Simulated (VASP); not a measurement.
# Sc3NbO2: single point with r2SCAN

Crystal: Sc3NbO2.

```
Sc Nb O
1.0
     3.13928    0.00000    0.00000
    -1.56964    2.71870    0.00000
     0.00000    0.00000   10.17588
Sc Nb O
3 1 2
Direct
  0.66667 0.33333 0.23909
  0.33333 0.66667 0.76091
  0.00000 0.00000 0.50000
  0.00000 0.00000 0.00000
  0.66667 0.33333 0.62264
  0.33333 0.66667 0.37736
```

```json
{
  "Program": "VASP 6.6.1",
  "Task": "single point",
  "Functional": "r2SCAN",
  "Potentials or basis": "VASP PAW PBE potentials, release 64 (Sc_sv, Nb_sv, O)",
  "Cutoff": "660 eV",
  "k mesh": "12 × 12 × 4",
  "Occupations": "gaussian, width 0.1 eV",
  "Spin": "no spin polarisation",
  "Dipole correction": "no",
  "Further INCAR settings": "ALGO = Normal; EDIFF = 1e-06; NBANDS = 38"
}
```

```json
{
 "Pressure": "-0.6 GPa",
 "Largest force": "0.155 eV/Å",
 "Band gap on the k mesh": "zero (bands 29 and 30 overlap by 0.91 eV)"
}
```

Forces on the atoms (eV/Å):
```
Sc   0.000  0.000 -0.067
Sc   0.000  0.000  0.067
Sc   0.000  0.000  0.000
Nb   0.000  0.000  0.000
O    0.000  0.000 -0.155
O    0.000  0.000  0.155
```

Levels at points of the mesh, in eV from the Fermi level:
```tsv
k point	band 26	band 27	band 28	band 29	band 30	band 31	band 32	band 33
(0.00, 0.00, 0.00)	-2.12	-1.54	0.50	0.50	0.75	0.94	0.94	0.94
(0.50, 0.00, 0.00)	-2.22	-1.79	-0.56	-0.46	0.09	1.11	1.26	1.82
(0.00, 0.00, 0.50)	-2.04	-1.86	0.55	0.55	0.64	0.91	0.91	1.23
(0.50, 0.00, 0.50)	-2.14	-1.65	-1.34	-0.04	0.72	0.76	1.14	1.84
```

It took 38 min on 1 thread of Oxide Virtual Turin-like Processor, on a shared host, peak memory 0.44 GiB.

Caveat: the PAW data sets were made with another functional, which shifts forces and pressure a little.
